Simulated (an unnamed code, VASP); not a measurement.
YPdF2 in VASP and in the unnamed code

```
Y Pd F
1.0
     3.85617    0.00000    0.00000
    -1.92809    3.33954    0.00000
     0.00000    0.00000    5.71972
Y Pd F
1 1 2
Direct
  0.00000 0.00000 0.50000
  0.00000 0.00000 0.00000
  0.33333 0.66667 0.59188
  0.66667 0.33333 0.40812
```

Alike in both runs: functional PBE; k mesh 6 × 6 × 4; occupations gaussian, width 0.1 eV; no spin polarisation.

The unnamed code relaxed the structure, and its values are those at the end. VASP's run is a single point on that final structure, the one shown.

```csv
,VASP,unnamed code
version,VASP 6.6.1,unnamed code
potentials or method,"VASP PAW PBE potentials, release 64 (Y_sv, Pd, F)","scalar-relativistic, plane waves, PAW"
plane-wave cutoff (eV),520,420
valence electrons in the cell,35,43
```

```csv
,VASP,unnamed code,unnamed code less VASP
gap on the k mesh at the Fermi level (eV),none,none,-
pressure (GPa),0.0,0.0,+0.06
```

A gap of «none» marks a metal or a gap that the smearing closes. The functional is the same, so the differences come from potentials, cutoffs and numerics. VASP's potentials hold 35 valence electrons a cell and the unnamed code's 43, so a difference there can come from the potentials and not from the codes.

Cost of the runs:

|  | VASP | unnamed code |
| --- | --- | --- |
| wall time | not given | 30 s |
| run on | 1 core | 1 thread |
| processor | Intel Xeon 6975P-C (Granite Rapids) | Arm Neoverse V2 |
| launch command | `mpirun -np 1 vasp_std > vasp.out` | `dft run input.yaml --threads 1 --pin off --max-ram 2048MiB --backend cpu --events-out ev --progress --plain --runs-dir out` |

Each time is that of a single run on a host shared with other jobs, which can slow it. The unnamed code's time covers its whole relaxation, of 16 steps. The unnamed code was a development build. These times show the scale of the cost.
